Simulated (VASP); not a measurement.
Runs of VASP 6.6.1 on Si. The structure is that of space group P6/mmm (No. 191), or close to it. The cells are those of the table. This isn't the form of Si at room conditions, which is diamond.

```tsv
cell	gap on the mesh (eV)	pressure (GPa)	largest force (eV/Å)
a = 2.608, b = 2.608, c = 10.883 Å, angles 90.0, 90.0, 60.0°, 4 atoms	none	-2.8	0.32
a = 2.608, b = 2.608, c = 9.733 Å, angles 90.0, 90.0, 60.0°, 4 atoms	none	2.5	0.89
a = 2.608, b = 2.608, c = 9.583 Å, angles 90.0, 90.0, 60.0°, 4 atoms	none	(b)	2.59
a = 2.608, b = 2.608, c = 10.133 Å, angles 90.0, 90.0, 60.0°, 4 atoms	none	-2.0	0.54
a = 2.608, b = 2.608, c = 11.383 Å, angles 90.0, 90.0, 60.0°, 4 atoms	none	(a)	0.10
```

Alike in all rows: task single point; level LDA; potentials or basis VASP PAW LDA potentials, release 64 (Si); no spin polarisation; k mesh 26 × 26 × 6; cutoff (eV) 520; smearing gaussian 0.15 eV.

**Question.** Fill in the values left out.

**Answer.** (a) -2.4; (b) 6.4.

Caveats: the stress differs along the axes, from -6 to -1 GPa (at least some runs); the stress differs along the axes, from 2 to 15 GPa (at least some runs); forces of over 1 eV/Å act on the atoms, so gaps and moduli don't describe the material at rest (at least some runs); the stress differs along the axes, from -7 to 0 GPa (at least some runs).

A gap of «none» marks levels without a gap at the run's occupations.

Cost: 5 timed runs behind this (LDA single point; inputs of 4 atoms) took 2.7 to 3.3 min of wall time each (median 2.9 min), on one MPI rank of AMD EPYC 9R14 (Zen 4). Launch command: `mpirun -np 1 vasp_std > vasp.out`. The hosts were shared with other jobs, which can slow a run.
